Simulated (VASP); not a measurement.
# ReP2 in VASP: notebook, part 2 of 2

VASP 6.6.1. The steps go on from the part before.

**3. Single point, PBEsol**

This run uses another cell than the first one, of 13.67 Å³/atom.

The input, INCAR:

```
  PREC = Accurate
  ENCUT = 520
  EDIFF = 1E-6
  ISMEAR = -1
  SIGMA = 0.1
  LREAL = False
  LASPH = True
  NELM = 80
  ALGO = Normal
  ISIF = 2
  LWAVE = False
  LCHARG = False
  GGA = PS
  NBANDS = 16
```

The input, KPOINTS:

```
regular mesh
0
Gamma
  12 12 6
```

The input, POSCAR:

```
ReP2
1.0
    3.0483626250      0.0000000000      0.0000000000
   -1.5241813125      2.6399594732      0.0000000000
    0.0000000000      0.0000000000      5.0966588660
Re P
1 2
Direct
    0.0000000000      0.0000000000      0.0000000000
    0.3333333333      0.6666666667      0.3284640864
    0.6666666667      0.3333333333      0.6715359136
```

Potentials or basis: VASP PAW PBE potentials, release 64 (Re, P).

Run with:

```
cat potpaw_PBE.64/Re/POTCAR potpaw_PBE.64/P/POTCAR > POTCAR
mpirun -np 1 vasp_std > vasp.out
```

OUTCAR:

```text
PREC = Accurate
   ENCUT = 520
   EDIFF = 1E-6
   ISMEAR = -1
   LREAL = False
   LASPH = True
   NELM = 80
   ISIF = 2
   GGA = PS

 ion  position               nearest neighbor table
   1  0.000  0.000  0.000-   2 2.43   3 2.43   3 2.43   2 2.43   3 2.43   2 2.43
   2  0.333  0.667  0.328-   1 2.43   1 2.43   1 2.43   3 2.48   3 2.48   3 2.48
   3  0.667  0.333  0.672-   1 2.43   1 2.43   1 2.43   2 2.48   2 2.48   2 2.48

  LATTYP: Found a hexagonal cell.
 ALAT       =     3.0483626250
 C/A-ratio  =     1.6719332615

  Lattice vectors:

 A1 = (   3.0483626250,   0.0000000000,   0.0000000000)
 A2 = (  -1.5241813125,   2.6399594732,   0.0000000000)
 A3 = (   0.0000000000,   0.0000000000,   5.0966588660)

Analysis of symmetry for initial positions (statically):
=====================================================================
 Subroutine PRICEL returns:
 Original cell was already a primitive cell.

 Routine SETGRP: Setting up the symmetry group for a
 hexagonal supercell.

 Subroutine GETGRP returns: Found 12 space group operations
 (whereof 12 operations were pure point group operations)
 out of a pool of 24 trial point group operations.

The static configuration has the point symmetry D_3d.

Analysis of symmetry for dynamics (positions and initial velocities):
=====================================================================
 Subroutine PRICEL returns:
 Original cell was already a primitive cell.

 Routine SETGRP: Setting up the symmetry group for a
 hexagonal supercell.

 Subroutine GETGRP returns: Found 12 space group operations
 (whereof 12 operations were pure point group operations)
 out of a pool of 24 trial point group operations.

The dynamic configuration has the point symmetry D_3d.

 Subroutine INISYM returns: Found 12 space group operations
 (whereof 12 operations are pure point group operations),
 and found     1 'primitive' translations

----------------------------------------------------------------------------------------
[... 117 lines left out ...]
  Fermi-wavevector in a.u.,A,eV,Ry     =   1.220604  2.306606 20.270955  1.489873
  Thomas-Fermi vector in A             =   2.355815
   LORBIT       =      0    0 simple, 1 ext, 2 COOP (PROOUT), +10 PAW based schemes
   GGA     = PS    functional components
   LHFCALC =     F    Hartree Fock is set to
   AEXX    =    0.0000 exact exchange contribution
   IVDW    =     0    specifies the selected vdW correction
   LEPSILON=     F    determine dielectric tensor
   LRPA    =     F    only Hartree local field effects (RPA)
 non-spin polarized calculation
  energy-cutoff  :      520.00
  volume of cell :       41.02
 maximum number of plane-waves:      1122
 NGX is ok and might be reduce to    24
   NGX = 11   NGY = 11   NGZ = 19

 number of electron      16.9999999 magnetization

 Free energy of the ion-electron system (eV)
  ---------------------------------------------------
  ext. energy  EPLUGINS =         0.00000000
  ---------------------------------------------------
  free energy    TOTEN  =       -25.53097400 eV

  energy without entropy =      -25.49011856  energy(sigma->0) =      -25.51054628

 E-fermi :  10.1122     XC(G=0): -12.5493

 val. band max:       10.1051626979   @ k =   0.1667   0.0000   0.1667
 cond. band min:      10.1345489620   @ k =   0.5000   0.0000   0.3333
 fundamental gap:      0.0293862641
 Fermi energy:        10.1121796020

 k-point     1 :       0.0000    0.0000    0.0000
  band No.  band energies     occupation
      1      -5.9538      2.00000
      2      -0.3691      2.00000
      3       1.1515      2.00000
      4       6.6123      2.00000
      5       6.6123      2.00000
      6       7.8188      2.00000
[... 433 lines left out ...]
      3       2.5760      2.00000
      4       5.9234      2.00000
      5       6.8854      2.00000
      6       7.4228      2.00000
[... 8 lines left out ...]
     15      17.8993      0.00000
     16      19.2909      0.00000

 [... further k-points ...]

------------------------ aborting loop because EDIFF is reached ----------------------------------------

  FORCE on cell =-STRESS in cart. coord.  units (eV):
  Direction    XX          YY          ZZ          XY          YZ          ZX
  --------------------------------------------------------------------------------------
  -------------------------------------------------------------------------------------
  Total        0.2247116      0.2247116      0.3871650     -0.0000000     -0.0000000      0.0000000
  in kB        8.7778175      8.7778175     15.1236724     -0.0000000     -0.0000000      0.0000000
  external PRESSURE =      10.8931025 kB  Pullay stress =       0.0000000 kB

 VOLUME and BASIS-vectors are now :
 -----------------------------------------------------------------------------
  energy-cutoff  :      520.00
  volume of cell :       41.02
      direct lattice vectors                 reciprocal lattice vectors
     3.048362625  0.000000000  0.000000000     0.328044962  0.189396847  0.000000000
    -1.524181313  2.639959473  0.000000000     0.000000000  0.378793694  0.000000000
     0.000000000  0.000000000  5.096658866     0.000000000  0.000000000  0.196206971

 POSITION                                       TOTAL-FORCE (eV/Angst)
 -----------------------------------------------------------------------------------
      0.00000      0.00000      0.00000        -0.000000      0.000000      0.000000
     -0.00000      1.75997      1.67407        -0.000000      0.000000      0.071315
      1.52418      0.87999      3.42259         0.000000      0.000000     -0.071315
 -----------------------------------------------------------------------------------
    total drift:                                0.000000      0.000000      0.000000

  FREE ENERGIE OF THE ION-ELECTRON SYSTEM (eV)
  ---------------------------------------------------
  free  energy   TOTEN  =       -25.5309740006 eV

  energy  without entropy=      -25.4901185642  energy(sigma->0) =      -25.51054628
```

stdout:

```text
POSCAR found type information on POSCAR ReP
 POSCAR found :  2 types and       3 ions
 scaLAPACK will be used
 -----------------------------------------------------------------------------
|                                                                             |
|                                                                             |
|     You enforced a specific xc type in the INCAR file but a different       |
|     I HOPE YOU KNOW WHAT YOU ARE DOING!                                     |
|                                                                             |
 -----------------------------------------------------------------------------

 LDA part: xc-table for (Slater+PW92), standard interpolation
 POSCAR, INCAR and KPOINTS ok, starting setup
 FFT: planning ... GRIDC
 FFT: planning ... GRID_SOFT
 FFT: planning ... GRID
 WAVECAR not read
 entering main loop
```

Wall time 37 s (1 thread of Intel Xeon 8481C, shared host); peak memory 0.2 GiB.

What came out:

```yaml
Free_energy: -25.5310 eV
Pressure: 1.1 GPa
Largest_force: 0.071 eV/Å
Band_gap_on_the_k_mesh: zero (an odd number of electrons rules out a gap without spin polarisation)
```

Forces in eV/Å, atoms in the order of the input:
```
Re   0.000  0.000  0.000
P    0.000  0.000  0.071
P    0.000  0.000 -0.071
```

Stress tensor (GPa, compression positive):
```
0.88 0.00 0.00
0.00 0.88 0.00
0.00 0.00 1.51
```

Caveat: the PAW data sets were made with another functional, which shifts forces and pressure a little; spin-orbit coupling is left out, which moves the levels of the heavy elements; an odd number of electrons without spin polarisation forces a metal; a magnetic or distorted state may lie lower.

**4. Single point, PBEsol (atom 3 (P) moved 0.05 Å along z)**

The input, INCAR:

```
SYSTEM = ReP2
ALGO = Normal
EDIFF = 1E-7
ENCUT = 520
GGA = PS
ISIF = 2
ISMEAR = 0
LASPH = .True.
LCHARG = .True.
LELF = .True.
LREAL = .False.
LVHAR = .True.
LWAVE = .False.
NBANDS = 16
NELM = 60
PREC = Accurate
SIGMA = 0.05
```

The input, KPOINTS:

```
k-points
0
Gamma
  12 12 6
  0 0 0
```

Changes to POSCAR since step 3:

```diff
@@ -10,2 +10,2 @@
     0.3333333333      0.6666666667      0.3284640864
-    0.6666666667      0.3333333333      0.6715359136
+    0.6666666667      0.3333333333      0.6813462622
```

Run with:

```
cat potpaw_PBE.64/Re/POTCAR potpaw_PBE.64/P/POTCAR > POTCAR
mpirun -np 1 vasp_std > vasp.out
```

Run time: 49 s. Hardware: 1 thread of Intel Xeon 8481C, shared host; peak memory 0.21 GiB.

It converged, with:

- Free energy: -25.4900 eV
- Pressure: 3.6 GPa
- Largest force: 0.771 eV/Å
- Band gap on the k mesh: zero (an odd number of electrons rules out a gap without spin polarisation)

Forces on the atoms (eV/Å):
```
Re   0.000  0.000  0.531
P    0.000  0.000  0.240
P    0.000  0.000 -0.771
```

Stress tensor (GPa, compression positive):
```
2.85 0.00 0.00
0.00 2.85 0.00
0.00 0.00 5.13
```

Levels at points of the mesh, in eV from the Fermi level:
```tsv
k point	band 6	band 7	band 8	band 9	band 10	band 11
(0.00, 0.00, 0.00)	-2.33	-1.21	-1.21	2.76	2.76	2.86
(0.50, 0.00, 0.00)	-3.43	-2.88	-1.79	-1.56	1.33	2.55
(0.00, 0.00, 0.50)	-3.59	-1.37	-1.37	1.07	1.07	3.38
(0.50, 0.00, 0.50)	-4.20	-3.63	0.96	1.26	1.33	1.91
```

Caveat: the cell differs from its parent crystal (atom 3 (P) moved 0.05 Å along z); the cell stands under pressure; the PAW data sets were made with another functional, which shifts forces and pressure a little; spin-orbit coupling is left out, which moves the levels of the heavy elements; an odd number of electrons without spin polarisation forces a metal; a magnetic or distorted state may lie lower.

**5. Single point, PBEsol**

This run uses another cell than the first one, of 13.67 Å³/atom.

The input, INCAR:

```
ALGO     = Normal         # electronic algorithm
EDIFF    = 1E-6           # SCF threshold, eV
ENCUT    = 520            # plane-wave cutoff, eV
GGA      = PS             # functional
ISIF     = 2              # what is computed and relaxed
ISMEAR   = 0              # smearing method
LASPH    = T              # aspherical terms in the spheres
LCHARG   = F              # write CHGCAR
LREAL    = F              # projectors in reciprocal space
LWAVE    = F              # write WAVECAR
NBANDS   = 16             # bands
NELM     = 80             # most SCF steps
PREC     = Accurate       # precision mode
SIGMA    = 0.05           # smearing width, eV
```

The input, KPOINTS:

```
k-points
0
Gamma
  12 12 6
```

Changes to POSCAR since step 4:

```diff
@@ -10,2 +10,2 @@
     0.3333333333      0.6666666667      0.3284640864
-    0.6666666667      0.3333333333      0.6813462622
+    0.6666666667      0.3333333333      0.6715359136
```

Run with:

```
cat potpaw_PBE.64/Re/POTCAR potpaw_PBE.64/P/POTCAR > POTCAR
mpirun -np 1 vasp_std > vasp.out
```

It took 29 s on 1 thread of Intel Xeon 8481C, shared host; peak memory 0.21 GiB.

It converged, with:

| Property | Result |
| --- | --- |
| Free energy | -25.5116 eV |
| Pressure | 0.9 GPa |
| Largest force | 0.077 eV/Å |
| Band gap on the k mesh | zero (an odd number of electrons rules out a gap without spin polarisation) |

Forces on the atoms (eV/Å):
```
Re   0.000  0.000  0.000
P    0.000  0.000  0.077
P    0.000  0.000 -0.077
```

Stress tensor (GPa, compression positive):
```
0.87 0.00 0.00
0.00 0.87 0.00
0.00 0.00 1.10
```

Levels at points of the mesh, in eV from the Fermi level:
| k point | band 5 | band 6 | band 7 | band 8 | band 9 | band 10 | band 11 | band 12 |
| --- | --- | --- | --- | --- | --- | --- | --- | --- |
| (0.00, 0.00, 0.00) | -3.51 | -2.31 | -1.08 | -1.08 | 2.62 | 2.62 | 2.87 | 2.87 |
| (0.50, 0.00, 0.00) | -4.92 | -3.23 | -2.72 | -1.88 | -1.57 | 1.44 | 2.61 | 3.50 |
| (0.00, 0.00, 0.50) | -3.39 | -3.39 | -1.24 | -1.24 | 0.99 | 0.99 | 3.52 | 5.93 |
| (0.50, 0.00, 0.50) | -4.78 | -4.10 | -3.57 | 1.05 | 1.40 | 1.46 | 1.76 | 2.70 |

Caveat: the PAW data sets were made with another functional, which shifts forces and pressure a little; spin-orbit coupling is left out, which moves the levels of the heavy elements; an odd number of electrons without spin polarisation forces a metal; a magnetic or distorted state may lie lower.

**6. Summary**

```tsv
cell	smearing	gap on the mesh (eV)	pressure (GPa)	largest force (eV/Å)
a = 3.068, b = 3.068, c = 5.132 Å, angles 90.0, 90.0, 120.0°, 3 atoms, atomic positions A	gaussian 0.05 eV	none	-2.1	0.08
a = 3.048, b = 3.048, c = 5.097 Å, angles 90.0, 90.0, 120.0°, 3 atoms, atomic positions B	fermi-dirac 0.1 eV	none	1.1	0.07
a = 3.048, b = 3.048, c = 5.097 Å, angles 90.0, 90.0, 120.0°, 3 atoms, atomic positions C	gaussian 0.05 eV	none	3.6	0.77
a = 3.048, b = 3.048, c = 5.097 Å, angles 90.0, 90.0, 120.0°, 3 atoms, atomic positions B	gaussian 0.05 eV	none	0.9	0.08
```

Alike in all rows: task single point; level PBEsol; potentials or basis VASP PAW PBE potentials, release 64 (Re, P); no spin polarisation; k mesh 12 × 12 × 6; cutoff (eV) 520.

Caveats: the PAW data sets were made with another functional, which shifts forces and pressure a little; spin-orbit coupling is left out, which moves the levels of the heavy elements; an odd number of electrons without spin polarisation forces a metal; a magnetic or distorted state may lie lower; the cell stands under pressure (at least some runs).

Absolute energies hang on the potentials; compare differences alone.

The gap in the log of VASP goes by the Fermi energy; the results here count the filled bands.